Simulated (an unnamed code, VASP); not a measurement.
**One calculation of ZnCu, two programs**

File INCAR:

```
SYSTEM = ZnCu
  PREC = Accurate
  ENCUT = 520
  EDIFF = 1E-8
  ISMEAR = -1
  SIGMA = 0.08
  LREAL = .FALSE.
  LASPH = .TRUE.
  NELM = 60
  ALGO = Normal
  ISIF = 2
  LWAVE = .FALSE.
  LCHARG = .FALSE.
  GGA = PE
  LEFG = .TRUE.
  NBANDS = 18
```

KPOINTS

```
Automatic mesh
0
G
  14 14 14
  0 0 0
```

The input POSCAR:

```
ZnCu
1.0
    2.8853925032      0.0000000000      0.0000000000
    0.0000000000      2.8853925032      0.0000000000
    0.0000000000      0.0000000000      2.8853925032
Zn Cu
1 1
Direct
    0.5000000000      0.5000000000      0.5000000000
    0.0000000000      0.0000000000      0.0000000000
```

Input for the unnamed code:

```yaml
crystal:
  lattice:
    - [2.8853925032, 0.0, 0.0]
    - [0.0, 2.8853925032, 0.0]
    - [0.0, 0.0, 2.8853925032]
  atoms:
    - { symbol: Zn, position: [0.5, 0.5, 0.5] }
    - { symbol: Cu, position: [0.0, 0.0, 0.0] }
kpoints:
  mp_grid: { grid: [14, 14, 14] }
scf:
  occupations: { method: fermi_dirac, width: 0.08 }
hamiltonian:
  xc: pbe
  pseudopotentials: { kind: paw }
output:
  forces: true
  stress: true
  eigenvalues: true
  efg: { contact_densities: true }
```

Change from the starting cell: volume scaled by 0.9405, PAW files.

Alike in both runs: task electric field gradients; functional PBE; k mesh 14 × 14 × 14; occupations fermi-dirac, width 0.08 eV; no spin polarisation.

```csv
,VASP,unnamed code
version,VASP 6.6.1,unnamed code
potentials or method,"VASP PAW PBE potentials, release 64 (Zn, Cu)","PAW with the unnamed code's default frozen-core files, scalar-relativistic"
plane-wave cutoff (eV),520,420
valence electrons in the cell,23,31
```

The unnamed code gave:

| Item | Value |
| --- | --- |
| pressure (GPa) | 11.3 |

What did VASP give for the same quantities?

Pressure (GPa): 11.9.

VASP's potentials hold 23 valence electrons a cell and the unnamed code's 31, so a difference there can come from the potentials and not from the codes.
